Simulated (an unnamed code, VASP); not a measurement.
Two plane-wave programs on Rh

INCAR

```
SYSTEM = Rh
PREC = Accurate ; ENCUT = 520
EDIFF = 1E-6 ; ISMEAR = 0
SIGMA = 0.15 ; LREAL = .FALSE.
LASPH = .TRUE. ; NELM = 60
ALGO = Fast ; ISIF = 2
LWAVE = .FALSE. ; LCHARG = .FALSE.
GGA = PS ; NBANDS = 22
```

Contents of KPOINTS:

```
regular mesh
0
G
  30 30 16
  0 0 0
```

File POSCAR:

```
Rh
1.0
    2.7255726636      0.0000000000      0.0000000000
   -1.3627863318      2.3604151666      0.0000000000
    0.0000000000      0.0000000000      4.2127960904
Rh
2
Direct
    0.6666666667      0.3333333333      0.7500000000
    0.3333333333      0.6666666667      0.2500000000
```

Input for the unnamed code:

```yaml
crystal:
  lattice:
    - [2.7255726636, 0.0, 0.0]
    - [-1.3627863318, 2.3604151666, 0.0]
    - [0.0, 0.0, 4.2127960904]
  atoms:
    - { symbol: Rh, position: [0.6666666667, 0.3333333333, 0.75] }
    - { symbol: Rh, position: [0.3333333333, 0.6666666667, 0.25] }
basis:
  ecutwfc: 420
kpoints:
  mp_grid: { grid: [30, 30, 16] }
hamiltonian:
  xc: pbesol
scf:
  occupations: { method: gaussian, width: 0.15 }
output:
  forces: true
  stress: true
  eigenvalues: true
```

Alike in both runs: task single point; functional PBEsol; k mesh 30 × 30 × 16; occupations gaussian, width 0.15 eV; no spin polarisation.

```csv
,VASP,unnamed code
version,VASP 6.6.1,unnamed code
potentials or method,"VASP PAW PBE potentials, release 64 (Rh_pv)","scalar-relativistic, plane waves, PAW"
plane-wave cutoff (eV),520,420
valence electrons in the cell,30,34
```

|  | VASP | unnamed code | unnamed code less VASP |
| --- | --- | --- | --- |
| gap on the k mesh at the Fermi level (eV) | none | none | - |
| pressure (GPa) | 0.9 | 1.0 | +0.11 |
| traceless stress, the component that is largest in VASP (GPa) | 8.22 | 8.22 | -0.002 |

VASP's potentials were made for PBE, not for PBEsol. A gap of «none» marks a metal or a gap that the smearing closes. The functional is the same, so the differences come from potentials, cutoffs and numerics. VASP's potentials hold 30 valence electrons a cell and the unnamed code's 34, so a difference there can come from the potentials and not from the codes.

How long it took:

|  | unnamed code | VASP |
| --- | --- | --- |
| wall time | 5.5 s | not given |
| run on | 1 thread | 1 core |
| processor | AMD EPYC 9R45 (Zen 5) | Intel Xeon 6975P-C (Granite Rapids) |
| launch command | `dft run input.yaml --threads 1 --pin off --max-ram 2560MiB --backend cpu --events-out ev --progress --plain --runs-dir out` | `mpirun -np 1 vasp_std > vasp.out` |

Each run was timed once on a host shared with other jobs, which can slow it. A time includes anything else that the run computed. The unnamed code was a development build.
